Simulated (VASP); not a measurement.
# Mo12N in VASP: single point with PBE

Aim: the single point of Mo12N with PBE.

Program: VASP 6.6.1. These are calculated values, not measurements. Logs are shortened: lines on timing, memory, paths and dates and some standing lists are left out, and cuts for length are marked.

## (1) The cell of the first run

The cell holds a slab with vacuum, 13 atoms: a = 5.474 Å, b = 5.474 Å, c = 19.808 Å, α = 90.00°, β = 90.00°, γ = 109.47°.

## (2) Single point, PBE

INCAR

```
PREC = Accurate
ENCUT = 520
EDIFF = 1E-6
ISMEAR = 0
SIGMA = 0.1
LREAL = False
LASPH = True
NELM = 60
ALGO = Normal
ISIF = 2
LWAVE = False
LCHARG = False
LDIPOL = True
IDIPOL = 3
DIPOL = 0.5 0.5 0.325
GGA = PE
NBANDS = 98
```

KPOINTS

```
Automatic mesh
0
Gamma
  5 5 1
```

POSCAR

```
Mo12N
1.0
    5.4740406976      0.0000000000      0.0000000000
   -1.8246802325      5.1609750637      0.0000000000
    0.0000000000      0.0000000000     19.8082144129
Mo N
12 1
Direct
    0.2500000000      0.2500000000      0.2019364248
    0.2500000000      0.7500000000      0.2019364248
    0.7500000000      0.2500000000      0.2019364248
    0.7500000000      0.7500000000      0.2019364248
    0.0000000000      0.0000000000      0.3106872619
    0.0000000000      0.5000000000      0.3106872619
    0.5000000000      0.0000000000      0.3106872619
    0.5000000000      0.5000000000      0.3106872619
    0.2500000000      0.2500000000      0.4194327787
    0.2500000000      0.7500000000      0.4194327787
    0.7500000000      0.2500000000      0.4194327787
    0.7500000000      0.7500000000      0.4194327787
    0.2500000000      0.4166666667      0.4951208263
```

Potentials or basis: VASP PAW PBE potentials, release 64 (Mo_sv, N).

Launch:

```sh
cat potpaw_PBE.64/Mo_sv/POTCAR potpaw_PBE.64/N/POTCAR > POTCAR
mpirun -np 1 vasp_std > vasp.out
```

OUTCAR:

```text
PREC = Accurate
   ENCUT = 520
   EDIFF = 1E-6
   ISMEAR = 0
   LREAL = False
   LASPH = True
   NELM = 60
   ISIF = 2
   GGA = PE

 ion  position               nearest neighbor table
   1  0.250  0.250  0.202-   5 2.67   8 2.67   3 2.74   3 2.74   2 2.74   2 2.74   7 3.10   6 3.10
                             4 3.16   4 3.16
   2  0.250  0.750  0.202-   6 2.67   7 2.67   4 2.74   4 2.74   1 2.74   1 2.74   5 3.10   8 3.10
                             3 3.16   3 3.16
   3  0.750  0.250  0.202-   6 2.67   7 2.67   1 2.74   1 2.74   4 2.74   4 2.74   5 3.10   8 3.10
                             2 3.16   2 3.16
   4  0.750  0.750  0.202-   5 2.67   8 2.67   2 2.74   2 2.74   3 2.74   3 2.74   7 3.10   6 3.10
                             1 3.16   1 3.16
   5  0.000  0.000  0.311-   9 2.67  12 2.67   1 2.67   4 2.67   7 2.74   7 2.74   6 2.74   6 2.74
                            11 3.10  10 3.10   3 3.10   2 3.10   8 3.16   8 3.16
   6  0.000  0.500  0.311-  10 2.67  11 2.67   2 2.67   3 2.67   8 2.74   8 2.74   5 2.74   5 2.74
                             9 3.10  12 3.10   1 3.10   4 3.10   7 3.16   7 3.16
   7  0.500  0.000  0.311-  10 2.67  11 2.67   2 2.67   3 2.67   5 2.74   5 2.74   8 2.74   8 2.74
                             9 3.10  12 3.10   1 3.10   4 3.10   6 3.16   6 3.16
   8  0.500  0.500  0.311-   9 2.67  12 2.67   1 2.67   4 2.67   6 2.74   6 2.74   7 2.74   7 2.74
                            11 3.10  10 3.10   3 3.10   2 3.10   5 3.16   5 3.16
   9  0.250  0.250  0.419-  13 1.76   8 2.67   5 2.67  11 2.74  11 2.74  10 2.74  10 2.74   6 3.10
                             7 3.10  12 3.16  12 3.16
  10  0.250  0.750  0.419-  13 2.36   7 2.67   6 2.67  12 2.74  12 2.74   9 2.74   9 2.74   8 3.10
                             5 3.10  11 3.16  11 3.16
  11  0.750  0.250  0.419-   6 2.67   7 2.67   9 2.74   9 2.74  12 2.74  12 2.74   5 3.10   8 3.10
                            10 3.16  10 3.16
  12  0.750  0.750  0.419-   5 2.67   8 2.67  10 2.74  10 2.74  11 2.74  11 2.74   7 3.10   6 3.10
                             9 3.16   9 3.16
  13  0.250  0.417  0.495-   9 1.76  10 2.36

  LATTYP: Found a base centered orthorhombic cell.
 ALAT       =     6.3208777407
 B/A-ratio  =     1.4142135624
 C/A-ratio  =     3.1337759130

  Lattice vectors:

 A1 = (   5.4740406976,   0.0000000000,   0.0000000000)
 A2 = (  -1.8246802325,   5.1609750637,   0.0000000000)
 A3 = (   0.0000000000,   0.0000000000,  19.8082144129)

Analysis of symmetry for initial positions (statically):
=====================================================================
 Subroutine PRICEL returns:
 Original cell was already a primitive cell.

 Routine SETGRP: Setting up the symmetry group for a
 base centered orthorhombic supercell.

 Subroutine GETGRP returns: Found  1 space group operations
 (whereof  1 operations were pure point group operations)
 out of a pool of  8 trial point group operations.

The static configuration has the point symmetry C_1 .

Analysis of symmetry for dynamics (positions and initial velocities):
=====================================================================
 Subroutine PRICEL returns:
 Original cell was already a primitive cell.

 Routine SETGRP: Setting up the symmetry group for a
 base centered orthorhombic supercell.

 Subroutine GETGRP returns: Found  1 space group operations
 (whereof  1 operations were pure point group operations)
 out of a pool of  8 trial point group operations.

The dynamic configuration has the point symmetry C_1 .

 Subroutine INISYM returns: Found  1 space group operations
 (whereof  1 operations are pure point group operations),
 and found     1 'primitive' translations

----------------------------------------------------------------------------------------

                                     Primitive cell

  volume of cell :     559.6095

  direct lattice vectors                    reciprocal lattice vectors
     5.474040698  0.000000000  0.000000000     0.182680410  0.064587278  0.000000000
    -1.824680232  5.160975064  0.000000000     0.000000000  0.193761835  0.000000000
     0.000000000  0.000000000 19.808214413     0.000000000  0.000000000  0.050484106

  length of vectors
     5.474040698  5.474040698 19.808214413     0.193761835  0.193761835  0.050484106

  position of ions in fractional coordinates (direct lattice)
     0.250000000  0.250000000  0.201936425
     0.250000000  0.750000000  0.201936425
     0.750000000  0.250000000  0.201936425
     0.750000000  0.750000000  0.201936425
     0.000000000  0.000000000  0.310687262
     1.000000000  0.500000000  0.310687262
     0.500000000  0.000000000  0.310687262
     0.500000000  0.500000000  0.310687262
     0.250000000  0.250000000  0.419432779
     0.250000000  0.750000000  0.419432779
     0.750000000  0.250000000  0.419432779
     0.750000000  0.750000000  0.419432779
     0.250000000  0.416666667  0.495120826

  ion indices of the primitive-cell ions
   primitive index   ion index
                 1           1
                 2           2
                 3           3
                 4           4
                 5           5
                 6           6
                 7           7
                 8           8
                 9           9
                10          10
                11          11
                12          12
                13          13

----------------------------------------------------------------------------------------

 KPOINTS: Automatic mesh

Automatic generation of k-mesh.
 Grid dimensions read from file:
 generate k-points for:    5    5    1

 Generating k-lattice:

  Cartesian coordinates                     Fractional coordinates (reciprocal lattice)
     0.036536082  0.012917456  0.000000000     0.200000000 -0.000000000  0.000000000
     0.000000000  0.038752367  0.000000000     0.000000000  0.200000000  0.000000000
     0.000000000  0.000000000  0.050484106     0.000000000  0.000000000  1.000000000

  Length of vectors
     0.038752367  0.038752367  0.050484106

  Shift w.r.t. Gamma in fractional coordinates (k-lattice)
     0.000000000  0.000000000  0.000000000

 Subroutine IBZKPT returns following result:
 ===========================================

 Found     13 irreducible k-points:

 Following reciprocal coordinates:
            Coordinates               Weight
  0.000000  0.000000  0.000000      1.000000
  0.200000  0.000000  0.000000      2.000000
  0.000000  0.200000  0.000000      2.000000
  0.400000  0.000000  0.000000      2.000000
  0.000000  0.400000  0.000000      2.000000
  0.200000  0.200000  0.000000      2.000000
  0.400000  0.200000  0.000000      2.000000
  0.200000  0.400000  0.000000      2.000000
 -0.400000  0.200000  0.000000      2.000000
  0.200000 -0.400000  0.000000      2.000000
 -0.200000  0.200000  0.000000      2.000000
  0.400000  0.400000  0.000000      2.000000
 -0.400000  0.400000  0.000000      2.000000
   k-points           NKPTS =     13   k-points in BZ     NKDIM =     13   number of bands    NBANDS=     98
   number of dos      NEDOS =    301   number of ions     NIONS =     13
   total plane-waves  NPLWV = 264600
   dimension x,y,z NGX =    42 NGY =   42 NGZ =  150
   dimension x,y,z NGXF=    84 NGYF=   84 NGZF=  300
   ions per type =              12   1
   NGX,Y,Z   is equivalent  to a cutoff of  12.76, 12.76, 12.59 a.u.
   NGXF,Y,Z  is equivalent  to a cutoff of  25.51, 25.51, 25.18 a.u.
 SYSTEM =  unknown system
   PREC   = accura    normal or accurate (medium, high low for compatibility)
   ISTART =      0    job   : 0-new  1-cont  2-samecut
   ICHARG =      2    charge: 1-file 2-atom 10-const
   ISPIN  =      1    spin polarized calculation?
   LNONCOLLINEAR =      F non collinear calculations
   LSORBIT =      F    spin-orbit coupling
   LASPH  =      T    aspherical Exc in radial PAW
   ENCUT  =  520.0 eV  38.22 Ry    6.18 a.u.  10.18 10.18 36.83*2*pi/ulx,y,z
   NELM   =     60;   NELMIN=  2; NELMDL= -5     # of ELM steps
   EDIFF  = 0.1E-05   stopping-criterion for ELM
   LREAL  =      F    real-space projection
   EDIFFG = 0.1E-04   stopping-criterion for IOM
   NSW    =      0    number of steps for IOM
   IBRION =     -1    ionic relax: 0-MD 1-quasi-New 2-CG
   NFREE  =      0    steps in history (QN), initial steepest desc. (CG)
   ISIF   =      2    stress and relaxation
   ISYM   =      2    0-nonsym 1-usesym 2-fastsym
   POTIM  = 0.5000    time-step for ionic-motion
   TEBEG  =    0.0;   TEEND  =   0.0 temperature during run
   PSTRESS=    0.0 pullay stress
   NELECT =     173.0000    total number of electrons
   NUPDOWN=      -1.0000    fix difference up-down
   EMIN   =  10.00;   EMAX   =-10.00  energy-range for DOS
   EFERMI =   0.00;   METHOD = LEGACY
   ISMEAR =     0;   SIGMA  =   0.10  broadening in eV -4-tet -1-fermi 0-gaus
   EFERMI_NEDOS =   21; number of points for ismear=-14 and -15
   IALGO  =     38    algorithm
   IMIX   =      4    mixing-type and parameters
     AMIX     =   0.40;   BMIX     =  1.00
     AMIX_MAG =   1.60;   BMIX_MAG =  1.00
  volume/ion in A,a.u.               =      43.05       290.49
  Fermi-wavevector in a.u.,A,eV,Ry     =   1.106951  2.091835 16.671777  1.225341
  Thomas-Fermi vector in A             =   2.243459
   LORBIT       =      0    0 simple, 1 ext, 2 COOP (PROOUT), +10 PAW based schemes
   GGA     = PE    functional components
   LHFCALC =     F    Hartree Fock is set to
   AEXX    =    0.0000 exact exchange contribution
   IVDW    =     0    specifies the selected vdW correction
   LEPSILON=     F    determine dielectric tensor
   LRPA    =     F    only Hartree local field effects (RPA)
 non-spin polarized calculation
 Gauss-broadening in eV      SIGMA  =   0.10
  energy-cutoff  :      520.00
  volume of cell :      559.61
 maximum number of plane-waves:     15102
 NGX is ok and might be reduce to    42

 dipolmoment           0.000000      0.000000     -0.070443 electrons x Angstroem

 number of electron     172.9999988 magnetization

 dipolmoment           0.000000      0.000000      0.125781 electrons x Angstroem

 Free energy of the ion-electron system (eV)
  ---------------------------------------------------
  ext. energy  EPLUGINS =         0.00000000
  ---------------------------------------------------
  free energy    TOTEN  =      -129.53963281 eV

  energy without entropy =     -129.47424232  energy(sigma->0) =     -129.50693757

 E-fermi :   1.0633     XC(G=0):  -5.6277

 val. band max:        1.0621734126   @ k =   0.2000  -0.4000   0.0000
 cond. band min:       1.0707224303   @ k =  -0.2000   0.2000   0.0000
 fundamental gap:      0.0085490177
 Fermi energy:         1.0632511792

 k-point     1 :       0.0000    0.0000    0.0000
  band No.  band energies     occupation
      1     -60.1668      2.00000
      2     -59.9911      2.00000
      3     -59.9597      2.00000
      4     -59.9550      2.00000
      5     -59.9179      2.00000
      6     -59.8678      2.00000
[... 90 lines left out ...]
     97       2.7684      0.00000
     98       2.8304      0.00000

 k-point     2 :       0.2000    0.0000    0.0000
  band No.  band energies     occupation
      1     -60.1502      2.00000
      2     -60.0035      2.00000
      3     -59.9604      2.00000
      4     -59.9479      2.00000
      5     -59.9235      2.00000
      6     -59.8693      2.00000
[... 1201 lines left out ...]
     97       1.8961      0.00000
     98       1.9693      0.00000

------------------------ aborting loop because EDIFF is reached ----------------------------------------

 vacuum level on the upper side and lower side of the slab       (xc-potential included)         0.304        -0.400

  FORCE on cell =-STRESS in cart. coord.  units (eV):
  Direction    XX          YY          ZZ          XY          YZ          ZX
  --------------------------------------------------------------------------------------
  -------------------------------------------------------------------------------------
  Total       -8.0290599     -6.8984268      3.5432557     -1.0176119      3.2770946     -1.0183321
  in kB      -22.9874167    -19.7503836     10.1444375     -2.9134506      9.3824109     -2.9155123
  external PRESSURE =     -10.8644543 kB  Pullay stress =       0.0000000 kB

 VOLUME and BASIS-vectors are now :
 -----------------------------------------------------------------------------
  energy-cutoff  :      520.00
  volume of cell :      559.61
      direct lattice vectors                 reciprocal lattice vectors
     5.474040698  0.000000000  0.000000000     0.182680410  0.064587278  0.000000000
    -1.824680232  5.160975064  0.000000000     0.000000000  0.193761835  0.000000000
     0.000000000  0.000000000 19.808214413     0.000000000  0.000000000  0.050484106

 POSITION                                       TOTAL-FORCE (eV/Angst)
 -----------------------------------------------------------------------------------
      0.91234      1.29024      4.00000         0.103960     -0.019359      0.003038
      0.00000      3.87073      4.00000        -0.084455      0.000822     -0.226951
      3.64936      1.29024      4.00000        -0.011458     -0.063758     -0.183009
      2.73702      3.87073      4.00000         0.050091      0.202458      0.265225
      0.00000      0.00000      6.15416        -0.292272     -0.465284     -0.797481
     -0.91234      2.58049      6.15416         0.039904     -0.151510      0.045518
      2.73702      0.00000      6.15416        -0.008967      0.014059      0.052288
      1.82468      2.58049      6.15416         0.187710      0.267291     -0.654973
      0.91234      1.29024      8.30821         0.183303     -1.006478      0.466163
      0.00000      3.87073      8.30821         0.194353     -0.673451      1.252108
      3.64936      1.29024      8.30821        -0.199590     -0.145617      0.060734
      2.73702      3.87073      8.30821         0.455727     -0.009561     -0.352718
      0.60823      2.15041      9.80746        -0.618305      2.050388      0.070059
 -----------------------------------------------------------------------------------
    total drift:                               -0.000010      0.000003      0.001189

  FREE ENERGIE OF THE ION-ELECTRON SYSTEM (eV)
  ---------------------------------------------------
  free  energy   TOTEN  =      -129.5396328115 eV

  energy  without entropy=     -129.4742423208  energy(sigma->0) =     -129.50693757

 vacuum level on the upper side and lower side of the slab         6.547         5.748
```

Run time: 70 min. Hardware: 1 thread of Intel Xeon 8259CL, shared host; peak memory 0.86 GiB.

What came out:

```
Free energy            : -129.5396 eV
Largest force          : 2.143 eV/Å
Band gap on the k mesh : zero (an odd number of electrons rules out a gap without spin polarisation)
```

Forces on the atoms (eV/Å):
```
Mo   0.104 -0.019  0.003
Mo  -0.084  0.001 -0.227
Mo  -0.011 -0.064 -0.183
Mo   0.050  0.202  0.265
Mo  -0.292 -0.465 -0.797
Mo   0.040 -0.152  0.046
Mo  -0.009  0.014  0.052
Mo   0.188  0.267 -0.655
Mo   0.183 -1.006  0.466
Mo   0.194 -0.673  1.252
Mo  -0.200 -0.146  0.061
Mo   0.456 -0.010 -0.353
N   -0.618  2.050  0.070
```

Levels at points of the mesh, in eV from the Fermi level:
```tsv
k point	band 82	band 83	band 84	band 85	band 86	band 87	band 88	band 89	band 90	band 91
(0.00, 0.00, 0.00)	-0.17	0.19	0.24	0.76	0.96	1.08	1.30	1.32	1.35	1.40
```
